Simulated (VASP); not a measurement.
# CdSe (F-43m) in VASP: single point with PBEsol

Aim: the single point of CdSe with PBEsol.

Everything below comes from runs of VASP 6.6.1. Logs are shortened: lines on timing, memory, paths and dates and some standing lists are left out, and cuts for length are marked.

## 1. The cell of the first run

It takes space group F-43m (No. 216, cubic). Conventional cell: a = 6.082 Å, b = 6.082 Å, c = 6.082 Å, α = 90.00°, β = 90.00°, γ = 90.00°. Within 3.5 Å of Cd (site symmetry -43m) lie 4 Se at 2.63 Å. Se (site symmetry -43m) has 4 Cd at 2.63 Å within 3.5 Å.

## 2. Single point, PBEsol

The input, INCAR:

```
PREC     = Accurate       # precision mode
ENCUT    = 500            # plane-wave cutoff, eV
EDIFF    = 1E-6           # SCF threshold, eV
ISMEAR   = 0              # smearing method
SIGMA    = 0.02           # smearing width, eV
LREAL    = F              # projectors in reciprocal space
LASPH    = T              # aspherical terms in the spheres
NELM     = 120            # most SCF steps
ALGO     = Normal         # electronic algorithm
ISIF     = 2              # what is computed and relaxed
LWAVE    = F              # write WAVECAR
LCHARG   = F              # write CHGCAR
GGA      = PS             # functional
NBANDS   = 16             # bands
GGA_COMPAT= F
```

The input, KPOINTS:

```
Automatic mesh
0
Gamma
  10 10 10
```

The input, POSCAR:

```
CdSe
1.0
    0.0000000000      3.0409194086      3.0409194086
    3.0409194086      0.0000000000      3.0409194086
    3.0409194086      3.0409194086      0.0000000000
Cd Se
1 1
Direct
    0.0000000000      0.0000000000      0.0000000000
    0.2500000000      0.2500000000      0.2500000000
```

Potentials or basis: VASP PAW PBE potentials, release 64 (Cd, Se).

Command:

```console
$ cat potpaw_PBE.64/Cd/POTCAR potpaw_PBE.64/Se/POTCAR > POTCAR
$ mpirun -np 1 vasp_std > vasp.out
```

OUTCAR:

```text
PREC = Accurate
   ENCUT = 500
   EDIFF = 1E-6
   ISMEAR = 0
   LREAL = F
   LASPH = T
   NELM = 120
   ISIF = 2
   GGA = PS

 ion  position               nearest neighbor table
   1  0.000  0.000  0.000-   2 2.63   2 2.63   2 2.63   2 2.63
   2  0.250  0.250  0.250-   1 2.63   1 2.63   1 2.63   1 2.63

  LATTYP: Found a face centered cubic cell.
 ALAT       =     6.0818388172

  Lattice vectors:

 A1 = (   0.0000000000,   3.0409194086,   3.0409194086)
 A2 = (   3.0409194086,   0.0000000000,   3.0409194086)
 A3 = (   3.0409194086,   3.0409194086,   0.0000000000)

Analysis of symmetry for initial positions (statically):
=====================================================================
 Subroutine PRICEL returns:
 Original cell was already a primitive cell.

 Routine SETGRP: Setting up the symmetry group for a
 face centered cubic supercell.

 Subroutine GETGRP returns: Found 24 space group operations
 (whereof 24 operations were pure point group operations)
 out of a pool of 48 trial point group operations.

The static configuration has the point symmetry T_d .

Analysis of symmetry for dynamics (positions and initial velocities):
=====================================================================
 Subroutine PRICEL returns:
 Original cell was already a primitive cell.

 Routine SETGRP: Setting up the symmetry group for a
 face centered cubic supercell.

 Subroutine GETGRP returns: Found 24 space group operations
 (whereof 24 operations were pure point group operations)
 out of a pool of 48 trial point group operations.

The dynamic configuration has the point symmetry T_d .

 Subroutine INISYM returns: Found 24 space group operations
 (whereof 24 operations are pure point group operations),
 and found     1 'primitive' translations

----------------------------------------------------------------------------------------

                                     Primitive cell

  volume of cell :      56.2399

  direct lattice vectors                    reciprocal lattice vectors
     0.000000000  3.040919409  3.040919409    -0.164423956  0.164423956  0.164423956
     3.040919409  0.000000000  3.040919409     0.164423956 -0.164423956  0.164423956
     3.040919409  3.040919409  0.000000000     0.164423956  0.164423956 -0.164423956

  length of vectors
     4.300509470  4.300509470  4.300509470     0.284790646  0.284790646  0.284790646

  position of ions in fractional coordinates (direct lattice)
     0.000000000  0.000000000  0.000000000
     0.250000000  0.250000000  0.250000000

[... 76 lines left out ...]
   EDIFF  = 0.1E-05   stopping-criterion for ELM
   LREAL  =      F    real-space projection
   EDIFFG = 0.1E-04   stopping-criterion for IOM
   NSW    =      0    number of steps for IOM
   IBRION =     -1    ionic relax: 0-MD 1-quasi-New 2-CG
   NFREE  =      0    steps in history (QN), initial steepest desc. (CG)
   ISIF   =      2    stress and relaxation
   ISYM   =      2    0-nonsym 1-usesym 2-fastsym
   POTIM  = 0.5000    time-step for ionic-motion
   TEBEG  =    0.0;   TEEND  =   0.0 temperature during run
   PSTRESS=    0.0 pullay stress
   NELECT =      18.0000    total number of electrons
   NUPDOWN=      -1.0000    fix difference up-down
   EMIN   =  10.00;   EMAX   =-10.00  energy-range for DOS
   EFERMI =   0.00;   METHOD = LEGACY
   ISMEAR =     0;   SIGMA  =   0.02  broadening in eV -4-tet -1-fermi 0-gaus
   EFERMI_NEDOS =   21; number of points for ismear=-14 and -15
   IALGO  =     38    algorithm
   IMIX   =      4    mixing-type and parameters
     AMIX     =   0.40;   BMIX     =  1.00
     AMIX_MAG =   1.60;   BMIX_MAG =  1.00
  volume/ion in A,a.u.               =      28.12       189.76
  Fermi-wavevector in a.u.,A,eV,Ry     =   1.119827  2.116165 17.061862  1.254011
  Thomas-Fermi vector in A             =   2.256468
   LORBIT       =      0    0 simple, 1 ext, 2 COOP (PROOUT), +10 PAW based schemes
   GGA     = PS    functional components
   LHFCALC =     F    Hartree Fock is set to
   AEXX    =    0.0000 exact exchange contribution
   IVDW    =     0    specifies the selected vdW correction
   LEPSILON=     F    determine dielectric tensor
   LRPA    =     F    only Hartree local field effects (RPA)
 non-spin polarized calculation
 Gauss-broadening in eV      SIGMA  =   0.02
  energy-cutoff  :      500.00
  volume of cell :       56.24
 maximum number of plane-waves:      1458
   NGX = 15   NGY = 15   NGZ = 15

 number of electron      18.0000002 magnetization

 Free energy of the ion-electron system (eV)
  ---------------------------------------------------
  ext. energy  EPLUGINS =         0.00000000
  ---------------------------------------------------
  free energy    TOTEN  =        -6.17770209 eV

  energy without entropy =       -6.17770209  energy(sigma->0) =       -6.17770209

 E-fermi :   0.9798     XC(G=0):  -9.1008

 val. band max:        0.8135639586   @ k =   0.0000   0.0000   0.0000
 cond. band min:       1.2970553117   @ k =   0.0000   0.0000   0.0000
 fundamental gap:      0.4834913531
 Fermi energy:         0.9798229755

 k-point     1 :       0.0000    0.0000    0.0000
  band No.  band energies     occupation
      1     -11.8123      2.00000
      2      -7.0995      2.00000
      3      -7.0995      2.00000
      4      -7.0995      2.00000
      5      -6.7177      2.00000
      6      -6.7177      2.00000
[... 433 lines left out ...]
      3      -6.9014      2.00000
      4      -6.8564      2.00000
      5      -6.6725      2.00000
      6      -6.5581      2.00000
[... 8 lines left out ...]
     15      12.9973      0.00000
     16      14.4000      0.00000

 [... further k-points ...]

------------------------ aborting loop because EDIFF is reached ----------------------------------------

  FORCE on cell =-STRESS in cart. coord.  units (eV):
  Direction    XX          YY          ZZ          XY          YZ          ZX
  --------------------------------------------------------------------------------------
  -------------------------------------------------------------------------------------
  Total        0.1158438      0.1158438      0.1158438      0.0000000      0.0000000      0.0000000
  in kB        3.3001883      3.3001883      3.3001883      0.0000000      0.0000000      0.0000000
  external PRESSURE =       3.3001883 kB  Pullay stress =       0.0000000 kB

 VOLUME and BASIS-vectors are now :
 -----------------------------------------------------------------------------
  energy-cutoff  :      500.00
  volume of cell :       56.24
      direct lattice vectors                 reciprocal lattice vectors
     0.000000000  3.040919409  3.040919409    -0.164423956  0.164423956  0.164423956
     3.040919409  0.000000000  3.040919409     0.164423956 -0.164423956  0.164423956
     3.040919409  3.040919409  0.000000000     0.164423956  0.164423956 -0.164423956

 POSITION                                       TOTAL-FORCE (eV/Angst)
 -----------------------------------------------------------------------------------
      0.00000      0.00000      0.00000        -0.000000     -0.000000     -0.000000
      1.52046      1.52046      1.52046         0.000000      0.000000      0.000000
 -----------------------------------------------------------------------------------
    total drift:                                0.000000      0.000000      0.000000

  FREE ENERGIE OF THE ION-ELECTRON SYSTEM (eV)
  ---------------------------------------------------
  free  energy   TOTEN  =        -6.1777020945 eV

  energy  without entropy=       -6.1777020945  energy(sigma->0) =       -6.17770209
```

OSZICAR:

```text
N       E                     dE             d eps       ncg     rms          rms(c)
DAV:   1     0.104858159000E+03    0.10486E+03   -0.86350E+03  1528   0.976E+02
DAV:   2    -0.264808678345E+01   -0.10751E+03   -0.10177E+03  1792   0.245E+02
DAV:   3    -0.654048898365E+01   -0.38924E+01   -0.38862E+01  1808   0.487E+01
DAV:   4    -0.655661317632E+01   -0.16124E-01   -0.16123E-01  1928   0.312E+00
DAV:   5    -0.655671388940E+01   -0.10071E-03   -0.10071E-03  1824   0.211E-01    0.597E+00
DAV:   6    -0.620199106995E+01    0.35472E+00   -0.56778E-01  2248   0.976E+00    0.480E+00
DAV:   7    -0.617902332675E+01    0.22968E-01   -0.12903E-01  1784   0.247E+00    0.217E+00
DAV:   8    -0.617775973431E+01    0.12636E-02   -0.13212E-02  1712   0.141E+00    0.220E-01
DAV:   9    -0.617765714220E+01    0.10259E-03   -0.13617E-03  1808   0.499E-01    0.426E-02
DAV:  10    -0.617767789458E+01   -0.20752E-04   -0.14254E-04  1864   0.154E-01    0.372E-02
DAV:  11    -0.617770259122E+01   -0.24697E-04   -0.43581E-05  1880   0.482E-02    0.162E-02
DAV:  12    -0.617770209446E+01    0.49676E-06   -0.15730E-06  1400   0.165E-02
   1 F= -.61777021E+01 E0= -.61777021E+01  d E =-.329273E-34
```

stdout:

```text
POSCAR found type information on POSCAR CdSe
 POSCAR found :  2 types and       2 ions
 scaLAPACK will be used
 -----------------------------------------------------------------------------
|                                                                             |
|                                                                             |
|     You enforced a specific xc type in the INCAR file but a different       |
|     I HOPE YOU KNOW WHAT YOU ARE DOING!                                     |
|                                                                             |
 -----------------------------------------------------------------------------

 LDA part: xc-table for (Slater+PW92), standard interpolation
 POSCAR, INCAR and KPOINTS ok, starting setup
 FFT: planning ... GRIDC
 FFT: planning ... GRID_SOFT
 FFT: planning ... GRID
 WAVECAR not read
 entering main loop
```

Run time: 47 s. Hardware: 1 thread of Intel Xeon 8259CL, shared host; peak memory 0.2 GiB.

Results:

```
Free energy            : -6.1777 eV
Pressure               : 0.3 GPa
Band gap on the k mesh : 0.48 eV
```

Levels at points of the mesh, in eV from the valence-band top:
```tsv
k point	band 5	band 6	band 7	band 8	band 9	band 10	band 11	band 12	band 13	band 14
(0.00, 0.00, 0.00)	-7.53	-7.53	0.00	0.00	0.00	0.48	5.86	5.86	5.86	9.60
(0.50, 0.00, 0.00)	-7.51	-7.24	-4.45	-0.76	-0.76	2.29	6.36	6.36	7.28	9.88
(0.50, 0.50, 0.00)	-7.47	-7.18	-4.13	-1.88	-1.88	3.00	3.67	8.98	10.13	10.13
```

Caveat: semilocal functionals underestimate gaps, and a narrow one can read as zero; the PAW data sets were made with another functional, which shifts forces and pressure a little.
